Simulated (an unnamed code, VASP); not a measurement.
BaLiMnF in VASP and in the unnamed code

```
CELL_PARAMETERS angstrom
4.09733 0.00000 0.00000
0.00000 4.09733 0.00000
0.00000 0.00000 9.57001
ATOMIC_POSITIONS crystal
Ba 0.25000 0.25000 0.32685
Ba 0.75000 0.75000 0.67315
Mn 0.25000 0.75000 0.00000
Mn 0.75000 0.25000 0.00000
Li 0.75000 0.75000 0.14426
Li 0.25000 0.25000 0.85574
F 0.25000 0.75000 0.50000
F 0.75000 0.25000 0.50000
```

Alike in both runs: functional PBE; k mesh 4 × 4 × 2; occupations fermi-dirac, width 0.0391 eV; no spin polarisation.

The unnamed code relaxed the structure, and its values are those at the end. VASP's run is a single point on that final structure, the one shown.

|  | VASP | unnamed code |
| --- | --- | --- |
| version | VASP 6.6.1 | unnamed code |
| potentials or method | VASP PAW PBE potentials, release 64 (Ba_sv, Mn_sv, Li_sv, F), cutoff 880 eV | PAW plane waves |
| valence electrons in the cell | 70 | 70 |

```tsv
	VASP	unnamed code	unnamed code less VASP
gap on the k mesh at the Fermi level (eV)	none	none	-
pressure (GPa)	0.6	0.0	-0.63
rms of the force components (eV/Å)	0.040	0.000	-0.0398
```

A gap of «none» marks a metal or a gap that the smearing closes.

The k mesh is coarse, so the values compare programs but aren't converged. Spin-orbit coupling is off throughout.

How long it took:

|  | VASP | unnamed code |
| --- | --- | --- |
| wall time | not given | 199 s |
| run on | 1 core | 1 thread |
| processor | Intel Xeon Platinum 8375C (Ice Lake) | Intel Xeon Platinum 8259CL (Skylake/Cascade Lake) |
| launch command | `mpirun -np 1 vasp_std > vasp.out` | `dft run input.yaml --threads 1 --pin off --max-ram 2560MiB --backend cpu --events-out ev --progress --plain --runs-dir out` |

Each time is that of a single run on a shared host, so it is rough. The unnamed code's time covers its whole relaxation, of 9 steps. The unnamed code was a development build. These times show the scale of the cost.
